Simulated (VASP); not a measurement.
# SrO (P6_3/mmc) in VASP: single point with HSE06

Aim: the single point of SrO with HSE06.

Everything below comes from runs of VASP 6.6.1. Logs are shortened: lines on timing, memory, paths and dates and some standing lists are left out, and cuts for length are marked.

## Step 1: The cell of the first run

Symmetry: P6_3/mmc, No. 194, hexagonal system. The conventional cell has a = 4.270 Å, b = 4.270 Å, c = 5.144 Å, α = 90.00°, β = 90.00°, γ = 120.00°. Within 3.3 Å of Sr (site symmetry -6m2) lie 5 O at 2.47 to 2.57 Å. Within 3.3 Å of O (site symmetry -6m2) lie 5 Sr at 2.47 to 2.57 Å.

## Step 2: Single point, HSE06

The input, POSCAR:

```
SrO
1.0
    4.2700309529      0.0000000000      0.0000000000
   -2.1350154765      3.6979552802      0.0000000000
    0.0000000000      0.0000000000      5.1444468270
Sr O
2 2
Direct
    0.3333333333      0.6666666667     -0.0625000000
    0.6666666667      0.3333333333      0.4375000000
    0.3333333333      0.6666666667      0.4375000000
    0.6666666667      0.3333333333      0.9375000000
```

The input, INCAR.step1:

```
  ALGO = Normal
  EDIFF = 1E-5
  ENCUT = 520
  GGA = PE
  ISIF = 2
  ISMEAR = 0
  KPAR = 4
  LASPH = T
  LCHARG = F
  LREAL = F
  LWAVE = T
  NBANDS = 24
  NELM = 100
  PREC = Accurate
  SIGMA = 0.01
```

The input, INCAR.step2:

```
  ALGO = Normal
  EDIFF = 1E-7
  ENCUT = 520
  GGA = PE
  HFSCREEN = 0.2079
  ISIF = 2
  ISMEAR = 0
  ISTART = 1
  KPAR = 4
  LASPH = T
  LCHARG = F
  LHFCALC = T
  LREAL = F
  LWAVE = F
  NBANDS = 24
  NELM = 100
  PREC = Accurate
  PRECFOCK = Normal
  SIGMA = 0.01
```

The input, KPOINTS:

```
k-points
0
Gamma
  6 6 4
```

Potentials or basis: VASP PAW PBE potentials, release 64 (Sr_sv, O).

Started as:

```sh
cat potpaw_PBE.64/Sr_sv/POTCAR potpaw_PBE.64/O/POTCAR > POTCAR
cp INCAR.step1 INCAR
mpirun -np 4 vasp_std > vasp.out
cp INCAR.step2 INCAR
mpirun -np 4 vasp_std > vasp.out
```

OUTCAR:

```text
EDIFF = 1E-7
   ENCUT = 520
   GGA = PE
   HFSCREEN = 0.2079
   ISIF = 2
   ISMEAR = 0
   ISTART = 1
   LASPH = T
   LHFCALC = T
   LREAL = F
   NELM = 100
   PREC = Accurate
   PRECFOCK = Normal

 ion  position               nearest neighbor table
   1  0.333  0.667  0.938-   4 2.47   4 2.47   4 2.47   3 2.57   3 2.57   2 3.56   2 3.56   2 3.56
                             2 3.56   2 3.56   2 3.56
   2  0.667  0.333  0.438-   3 2.47   3 2.47   3 2.47   4 2.57   4 2.57   1 3.56   1 3.56   1 3.56
                             1 3.56   1 3.56   1 3.56
   3  0.333  0.667  0.438-   2 2.47   2 2.47   2 2.47   1 2.57   1 2.57
   4  0.667  0.333  0.938-   1 2.47   1 2.47   1 2.47   2 2.57   2 2.57

  LATTYP: Found a hexagonal cell.
 ALAT       =     4.2700309529
 C/A-ratio  =     1.2047797507

  Lattice vectors:

 A1 = (   4.2700309529,   0.0000000000,   0.0000000000)
 A2 = (  -2.1350154765,   3.6979552802,   0.0000000000)
 A3 = (   0.0000000000,   0.0000000000,   5.1444468270)

Analysis of symmetry for initial positions (statically):
=====================================================================
 Subroutine PRICEL returns:
 Original cell was already a primitive cell.

 Routine SETGRP: Setting up the symmetry group for a
 hexagonal supercell.

 Subroutine GETGRP returns: Found 24 space group operations
 (whereof  6 operations were pure point group operations)
 out of a pool of 24 trial point group operations.

The static configuration has the point symmetry C_3v.
 The point group associated with its full space group is D_6h.

Analysis of symmetry for dynamics (positions and initial velocities):
=====================================================================
 Subroutine PRICEL returns:
 Original cell was already a primitive cell.

 Routine SETGRP: Setting up the symmetry group for a
 hexagonal supercell.

 Subroutine GETGRP returns: Found 24 space group operations
 (whereof  6 operations were pure point group operations)
 out of a pool of 24 trial point group operations.

The dynamic configuration has the point symmetry C_3v.
 The point group associated with its full space group is D_6h.

 Subroutine INISYM returns: Found 24 space group operations
 (whereof  6 operations are pure point group operations),
 and found     1 'primitive' translations

----------------------------------------------------------------------------------------

                                     Primitive cell

  volume of cell :      81.2328

  direct lattice vectors                    reciprocal lattice vectors
     4.270030953  0.000000000  0.000000000     0.234190340  0.135209856  0.000000000
    -2.135015477  3.697955280  0.000000000     0.000000000  0.270419711  0.000000000
     0.000000000  0.000000000  5.144446827     0.000000000  0.000000000  0.194384359

  length of vectors
     4.270030953  4.270030953  5.144446827     0.270419712  0.270419711  0.194384359

  position of ions in fractional coordinates (direct lattice)
     0.333333333  0.666666667  0.937500000
     0.666666667  0.333333333  0.437500000
     0.333333333  0.666666667  0.437500000
     0.666666667  0.333333333  0.937500000

  ion indices of the primitive-cell ions
   primitive index   ion index
                 1           1
                 2           2
                 3           3
                 4           4

----------------------------------------------------------------------------------------

 KPOINTS: k-points

Automatic generation of k-mesh.
 Grid dimensions read from file:
 generate k-points for:    6    6    4

 Generating k-lattice:

  Cartesian coordinates                     Fractional coordinates (reciprocal lattice)
     0.039031723  0.022534976  0.000000000     0.166666667  0.000000000  0.000000000
     0.000000000  0.045069952  0.000000000     0.000000000  0.166666667  0.000000000
     0.000000000  0.000000000  0.048596090     0.000000000  0.000000000  0.250000000

  Length of vectors
     0.045069952  0.045069952  0.048596090

  Shift w.r.t. Gamma in fractional coordinates (k-lattice)
     0.000000000  0.000000000  0.000000000

 Subroutine IBZKPT returns following result:
 ===========================================

 Found     21 irreducible k-points:

 Following reciprocal coordinates:
            Coordinates               Weight
  0.000000  0.000000  0.000000      1.000000
  0.166667 -0.000000  0.000000      6.000000
  0.333333 -0.000000  0.000000      6.000000
  0.500000  0.000000  0.000000      3.000000
  0.166667  0.166667  0.000000      6.000000
  0.333333  0.166667  0.000000     12.000000
[... 13 lines left out ...]
  0.333333  0.166667  0.500000     12.000000
  0.333333  0.333333  0.500000      2.000000
   k-points           NKPTS =     21   k-points in BZ     NKDIM =    144   number of bands    NBANDS=     24
   number of dos      NEDOS =    301   number of ions     NIONS =      4
   total plane-waves  NPLWV =  40960
   dimension x,y,z NGX =    32 NGY =   32 NGZ =   40
   dimension x,y,z NGXF=    64 NGYF=   64 NGZF=   80
   ions per type =               2   2
   NGX,Y,Z   is equivalent  to a cutoff of  12.46, 12.46, 12.93 a.u.
   NGXF,Y,Z  is equivalent  to a cutoff of  24.92, 24.92, 25.85 a.u.
 SYSTEM =  unknown system
   PREC   = accura    normal or accurate (medium, high low for compatibility)
   ISTART =      1    job   : 0-new  1-cont  2-samecut
   ICHARG =      0    charge: 1-file 2-atom 10-const
   ISPIN  =      1    spin polarized calculation?
   LNONCOLLINEAR =      F non collinear calculations
   LSORBIT =      F    spin-orbit coupling
   LASPH  =      T    aspherical Exc in radial PAW
   ENCUT  =  520.0 eV  38.22 Ry    6.18 a.u.   7.94  7.94  9.57*2*pi/ulx,y,z
   NELM   =    100;   NELMIN=  2; NELMDL=  0     # of ELM steps
   EDIFF  = 0.1E-06   stopping-criterion for ELM
   LREAL  =      F    real-space projection
   EDIFFG = 0.1E-05   stopping-criterion for IOM
   NSW    =      0    number of steps for IOM
   IBRION =     -1    ionic relax: 0-MD 1-quasi-New 2-CG
   NFREE  =      0    steps in history (QN), initial steepest desc. (CG)
   ISIF   =      2    stress and relaxation
   ISYM   =      3    0-nonsym 1-usesym 2-fastsym
   POTIM  = 0.5000    time-step for ionic-motion
   TEBEG  =    0.0;   TEEND  =   0.0 temperature during run
   PSTRESS=    0.0 pullay stress
   NELECT =      32.0000    total number of electrons
   NUPDOWN=      -1.0000    fix difference up-down
   EMIN   =  10.00;   EMAX   =-10.00  energy-range for DOS
   EFERMI =   0.00;   METHOD = LEGACY
   ISMEAR =     0;   SIGMA  =   0.01  broadening in eV -4-tet -1-fermi 0-gaus
   EFERMI_NEDOS =   21; number of points for ismear=-14 and -15
   IALGO  =     38    algorithm
   IMIX   =      1    mixing-type and parameters
     AMIX     =   0.40;   BMIX     =  1.00
     AMIX_MAG =   1.60;   BMIX_MAG =  1.00
  volume/ion in A,a.u.               =      20.31       137.05
  Fermi-wavevector in a.u.,A,eV,Ry     =   1.200092  2.267844 19.595378  1.440220
  Thomas-Fermi vector in A             =   2.335937
   LORBIT       =      0    0 simple, 1 ext, 2 COOP (PROOUT), +10 PAW based schemes
   GGA     = PE    functional components
   LHFCALC =     T    Hartree Fock is set to
   PRECFOCK=normal    Normal, Fast or Accurate (Low or Medium for compatibility)
   ENCUT4O =  -1.0   cutoff for four orbital integrals eV
   NKREDX  =     1    reduce k-point grid by
   NKREDY  =     1    reduce k-point grid by
   NKREDZ  =     1    reduce k-point grid by
   AEXX    =    0.2500 exact exchange contribution
   HFSCREEN=    0.2079 screening length (either q_TF or 0.3 A-1)
   HFSCREENC=   0.2079 screening length for correlation (either q_TF or 0.3 A-1)
   ENCUTFOCK=  -1.0 apply spherical cutoff to Coloumb kernel
   IVDW    =     0    specifies the selected vdW correction
   LEPSILON=     F    determine dielectric tensor
   LRPA    =     F    only Hartree local field effects (RPA)
 non-spin polarized calculation
 Gauss-broadening in eV      SIGMA  =   0.01
  energy-cutoff  :      520.00
  volume of cell :       81.23
 maximum number of plane-waves:      2208
 NGX is ok and might be reduce to    32

 number of electron      32.0000008 magnetization

 Free energy of the ion-electron system (eV)
  ---------------------------------------------------
  ext. energy  EPLUGINS =         0.00000000
  ---------------------------------------------------
  free energy    TOTEN  =       -28.11342679 eV

  energy without entropy =      -28.11342679  energy(sigma->0) =      -28.11342679

 E-fermi :  -0.1950     XC(G=0):  -7.4055

 val. band max:       -0.2526108789   @ k =   0.0000   0.0000   0.0000
 cond. band min:       3.7297440817   @ k =   0.0000   0.0000   0.0000
 fundamental gap:      3.9823549606
 Fermi energy:        -0.1949835413

 k-point     1 :       0.0000    0.0000    0.0000
  band No.  band energies     occupation
      1     -34.5932      2.00000
      2     -34.4121      2.00000
      3     -16.7503      2.00000
      4     -16.7475      2.00000
      5     -15.9036      2.00000
      6     -15.4726      2.00000
[... 16 lines left out ...]
     23      10.0928      0.00000
     24      10.2480      0.00000

 k-point     2 :       0.1667   -0.0000    0.0000
  band No.  band energies     occupation
      1     -34.5775      2.00000
      2     -34.4177      2.00000
      3     -17.0770      2.00000
      4     -17.0323      2.00000
      5     -15.8442      2.00000
      6     -15.5136      2.00000
[... 16 lines left out ...]
     23       9.9558      0.00000
     24       9.9857      0.00000

 k-point     3 :       0.3333   -0.0000    0.0000
  band No.  band energies     occupation
      1     -34.5399      2.00000
      2     -34.4352      2.00000
      3     -17.5043      2.00000
      4     -17.4383      2.00000
      5     -15.6925      2.00000
      6     -15.5884      2.00000
[... 16 lines left out ...]
     23       9.7854      0.00000
     24      10.2872      0.00000

 k-point     4 :       0.5000    0.0000    0.0000
  band No.  band energies     occupation
      1     -34.5126      2.00000
      2     -34.4524      2.00000
      3     -17.6706      2.00000
      4     -17.6011      2.00000
      5     -15.6231      2.00000
      6     -15.5722      2.00000
[... 16 lines left out ...]
     23      10.0760      0.00000
     24      10.3517      0.00000

 k-point     5 :       0.1667    0.1667    0.0000
  band No.  band energies     occupation
      1     -34.5505      2.00000
      2     -34.4296      2.00000
      3     -17.4034      2.00000
      4     -17.3509      2.00000
      5     -15.7369      2.00000
      6     -15.5966      2.00000
[... 16 lines left out ...]
     23       9.9600      0.00000
     24      10.4053      0.00000

 k-point     6 :       0.3333    0.1667    0.0000
  band No.  band energies     occupation
      1     -34.5127      2.00000
      2     -34.4523      2.00000
      3     -17.6492      2.00000
      4     -17.6027      2.00000
      5     -15.6900      2.00000
      6     -15.5731      2.00000
[... 16 lines left out ...]
     23       9.9943      0.00000
     24      10.2976      0.00000
[... 298 lines left out ...]
 k-point    18 :       0.5000    0.0000    0.5000
  band No.  band energies     occupation
      1     -34.4805      2.00000
      2     -34.4805      2.00000
      3     -18.0064      2.00000
      4     -18.0064      2.00000
      5     -15.3949      2.00000
      6     -15.3949      2.00000
[... 16 lines left out ...]
     23      10.5366      0.00000
     24      10.5366      0.00000

 k-point    19 :       0.1667    0.1667    0.5000
  band No.  band energies     occupation
      1     -34.4885      2.00000
      2     -34.4885      2.00000
      3     -17.7901      2.00000
      4     -17.7901      2.00000
      5     -15.3843      2.00000
      6     -15.3843      2.00000
[... 16 lines left out ...]
     23       9.9128      0.00000
     24       9.9128      0.00000

 k-point    20 :       0.3333    0.1667    0.5000
  band No.  band energies     occupation
      1     -34.4805      2.00000
      2     -34.4805      2.00000
      3     -17.9993      2.00000
      4     -17.9993      2.00000
      5     -15.4446      2.00000
      6     -15.4446      2.00000
[... 16 lines left out ...]
     23      10.6100      0.00000
     24      10.6100      0.00000

 k-point    21 :       0.3333    0.3333    0.5000
  band No.  band energies     occupation
      1     -34.4778      2.00000
      2     -34.4778      2.00000
      3     -18.0567      2.00000
      4     -18.0567      2.00000
      5     -15.5001      2.00000
      6     -15.5001      2.00000
[... 16 lines left out ...]
     23      10.8264      0.00000
     24      10.8264      0.00000

------------------------ aborting loop because EDIFF is reached ----------------------------------------

  FORCE on cell =-STRESS in cart. coord.  units (eV):
  Direction    XX          YY          ZZ          XY          YZ          ZX
  --------------------------------------------------------------------------------------
  -------------------------------------------------------------------------------------
  Total        0.0651790      0.0651790      0.0723389     -0.0000000      0.0000000      0.0000000
  in kB        1.2855440      1.2855440      1.4267604     -0.0000000      0.0000000      0.0000000
  external PRESSURE =       1.3326161 kB  Pullay stress =       0.0000000 kB

 VOLUME and BASIS-vectors are now :
 -----------------------------------------------------------------------------
  energy-cutoff  :      520.00
  volume of cell :       81.23
      direct lattice vectors                 reciprocal lattice vectors
     4.270030953  0.000000000  0.000000000     0.234190340  0.135209856  0.000000000
    -2.135015477  3.697955280  0.000000000     0.000000000  0.270419711  0.000000000
     0.000000000  0.000000000  5.144446827     0.000000000  0.000000000  0.194384359

 POSITION                                       TOTAL-FORCE (eV/Angst)
 -----------------------------------------------------------------------------------
     -0.00000      2.46530      4.82292        -0.000000      0.000000     -0.000000
      2.13502      1.23265      2.25070         0.000000     -0.000000     -0.000000
     -0.00000      2.46530      2.25070         0.000000      0.000000      0.000000
      2.13502      1.23265      4.82292        -0.000000     -0.000000      0.000000
 -----------------------------------------------------------------------------------
    total drift:                                0.000000      0.000000     -0.000002

  FREE ENERGIE OF THE ION-ELECTRON SYSTEM (eV)
  ---------------------------------------------------
  free  energy   TOTEN  =       -28.1134267896 eV

  energy  without entropy=      -28.1134267896  energy(sigma->0) =      -28.11342679
```

Wall time 1.6 h (4 MPI ranks of AMD EPYC 7R43 (Zen 3), shared host); peak memory 0.32 GiB.

What came out:

```
Free energy            : -28.1134 eV
Pressure               : 0.1 GPa
Band gap on the k mesh : 3.98 eV
```

Levels at points of the mesh, in eV from the valence-band top:
```
           k point  band 14  band 15  band 16  band 17  band 18  band 19
(0.00, 0.00, 0.00)    -0.93    -0.37     0.00     3.98     7.77     7.77
(0.50, 0.00, 0.00)    -0.38    -0.34    -0.27     5.71     6.32     6.64
(0.00, 0.00, 0.50)    -1.13    -1.13    -1.13     5.73     5.73     9.64
(0.50, 0.00, 0.50)    -0.94    -0.45    -0.45     6.38     6.38     9.11
```

Caveat: the structure was generated, so it needn't be the stable form of SrO; the PAW data sets were made with another functional, which shifts forces and pressure a little.
